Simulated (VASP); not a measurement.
# Ga2PdS2: relaxation of cell and atoms with PBE

The system is Ga2PdS2.

```
CELL_PARAMETERS angstrom
3.85000 0.00000 0.00000
-1.92500 3.33420 0.00000
0.00000 0.00000 7.36000
ATOMIC_POSITIONS crystal
Ga 0.33333 0.66667 0.63000
Ga 0.66667 0.33333 0.37000
Pd 0.00000 0.00000 0.00000
S 0.66667 0.33333 0.74000
S 0.33333 0.66667 0.26000
```

```yaml
Program: VASP 6.6.1
Task: relaxation of cell and atoms
Functional: PBE
Potentials_or_basis: VASP PAW PBE potentials, release 64 (Ga_d, Pd, S)
Cutoff: 500 eV
k_mesh: 4 × 4 × 2
Occupations: gaussian, width 0.15 eV
Spin: no spin polarisation
Dipole_correction: no
Further_INCAR_settings: ALGO = Normal; EDIFF = 1e-07; IBRION = 2; EDIFFG = -0.08; NSW = 36; ISIF = 3
```

```yaml
Relaxed_volume: 18.57 Å³/atom
Relaxed_cell: a = 3.596 Å, b = 3.596 Å, c = 8.292 Å, α = 90.00°, β = 90.00°, γ = 120.00°
Space_group_after_relaxing_to_0.1_Å: P-3m1 (No. 164)
Energy_gained_by_relaxing: 341.9 meV/atom
Ionic_steps: 32
Pressure_after_relaxing: 0.0 GPa
Largest_force_after_relaxing: 0.049 eV/Å
Band_gap_on_the_k_mesh: zero (bands 24 and 25 overlap by 0.54 eV)
```

Forces in eV/Å, atoms in the order of the input:
```
Ga   0.000  0.000 -0.044
Ga   0.000  0.000  0.044
Pd   0.000  0.000  0.000
S    0.000  0.000 -0.049
S    0.000  0.000  0.049
```

Stress tensor (GPa, compression positive):
```
 0.08  0.00  0.00
 0.00  0.08  0.00
 0.00  0.00 -0.23
```

The path:
```tsv
step	energy change (eV)	largest force (eV/Å)	pressure (GPa)	volume (Å³)
1	0.0000	1.6334	4.61	94.48
2	-0.3556	1.1869	-0.13	102.09
3	-0.3876	0.6636	-5.30	113.67
4	-0.4395	0.8653	-3.32	108.43
5	-0.7122	0.9093	-3.01	105.29
6	-1.2588	0.2599	0.20	96.02
7	-1.2559	0.2057	1.15	94.80
8	-1.2610	0.2365	0.63	95.46
9	-1.2973	0.1568	0.21	96.77
10	-1.3578	0.0773	-0.44	99.91
11	-1.3361	0.4375	0.61	105.93
12	-1.3646	0.2821	0.00	103.00
13	-1.4212	0.2401	-0.03	104.47
14	-1.4478	0.3643	0.07	106.35
15	-1.4502	0.3431	0.04	105.99
16	-1.4805	0.1772	-1.10	106.55
17	-1.4894	0.0825	-2.01	106.97
18	-1.4995	0.1014	-1.95	106.36
19	-1.5312	0.1726	-1.81	104.56
20	-1.5984	0.2358	-1.34	100.97
21	-1.6040	0.1886	1.16	93.90
22	-1.6308	0.1508	-0.19	97.09
23	-1.6309	0.1435	-0.27	97.32
24	-1.6382	0.1699	-0.14	96.86
25	-1.6573	0.2585	0.25	95.49
26	-1.6789	0.3627	1.16	92.71
27	-1.6853	0.3175	0.87	92.81
28	-1.6938	0.1658	0.11	93.11
29	-1.6964	0.1539	0.03	93.18
30	-1.7025	0.1190	-0.22	93.38
31	-1.7070	0.0531	-0.65	93.78
32	-1.7093	0.0485	-0.02	92.84
```

Final structure:
```
CELL_PARAMETERS angstrom
3.59561 0.00000 0.00000
-1.79780 3.11389 0.00000
0.00000 0.00000 8.29171
ATOMIC_POSITIONS crystal
Ga 0.33333 0.66667 0.64195
Ga 0.66667 0.33333 0.35805
Pd 0.00000 0.00000 0.00000
S 0.66667 0.33333 0.81859
S 0.33333 0.66667 0.18141
```

Levels at points of the mesh, in eV from the Fermi level:
| k point | band 20 | band 21 | band 22 | band 23 | band 24 | band 25 | band 26 | band 27 | band 28 |
| --- | --- | --- | --- | --- | --- | --- | --- | --- | --- |
| (0.00, 0.00, 0.00) | -1.73 | -1.73 | -1.65 | 0.17 | 0.17 | 1.23 | 2.45 | 4.14 | 5.14 |
| (0.50, 0.00, 0.00) | -2.51 | -1.77 | -1.63 | -1.34 | -0.17 | 0.11 | 1.55 | 2.10 | 2.98 |
| (0.00, 0.00, 0.50) | -1.77 | -1.77 | -1.65 | -0.14 | 0.24 | 0.24 | 2.62 | 4.62 | 4.62 |
| (0.50, 0.00, 0.50) | -2.34 | -1.86 | -1.77 | -1.35 | -0.37 | -0.30 | 1.24 | 2.50 | 4.01 |

Run time: 9.8 min on 1 thread of Intel Xeon 8481C, on a shared host, peak memory 0.22 GiB.

Caveat: the k points lie up to 0.50 Å⁻¹ apart in the final cell, too coarse for converged energies and pressures of a metal; the relaxation stopped at a loose force limit of 0.08 eV/Å, so its end isn't a converged minimum.
